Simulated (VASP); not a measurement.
Runs of VASP 6.6.1 on Cs3H. The structure is that of space group Pm-3n (No. 223), or close to it. The cells are those of the table. The cell was generated, and may not be a known phase.

```csv
task,cell,k mesh,cutoff (eV),gap on the mesh (eV),pressure (GPa)
single point,"a = 6.757 Å, 8 atoms",4 × 4 × 4,520,none,4.3
single point,"a = 8.256 Å, 8 atoms",4 × 4 × 4,520,none,(a)
single point,"a = 8.463 Å, 8 atoms",6 × 6 × 6,520,none,0.0
relaxation of cell and atoms,"relaxed from a = 6.757 Å, 8 atoms",4 × 4 × 4,600,none,0.1
```

Alike in all rows: level PBE; potentials or basis VASP PAW PBE potentials, release 64 (Cs_sv, H); no spin polarisation; smearing gaussian 0.1 eV.

**Question.** Estimate the missing entries.

**Answer.** (a) 0.2.

Caveats: spin-orbit coupling is left out, which moves the levels of the heavy elements; the cell stands under pressure (at least some runs).

A k mesh can miss the band edges, and the runs leave out spin-orbit coupling on Cs.

A gap of «none» marks levels without a gap at the run's occupations.

Wall time of the runs with 8 atoms in the input: PBE single point (3 runs), 65 s to 4.9 min each; PBE cell relaxation, 4.5 min. They ran on one MPI rank of Intel Xeon 6975P-C (Granite Rapids). Launch command: `mpirun -np 1 vasp_std > vasp.out`. This isn't a like-for-like benchmark. The hosts were shared with other jobs.
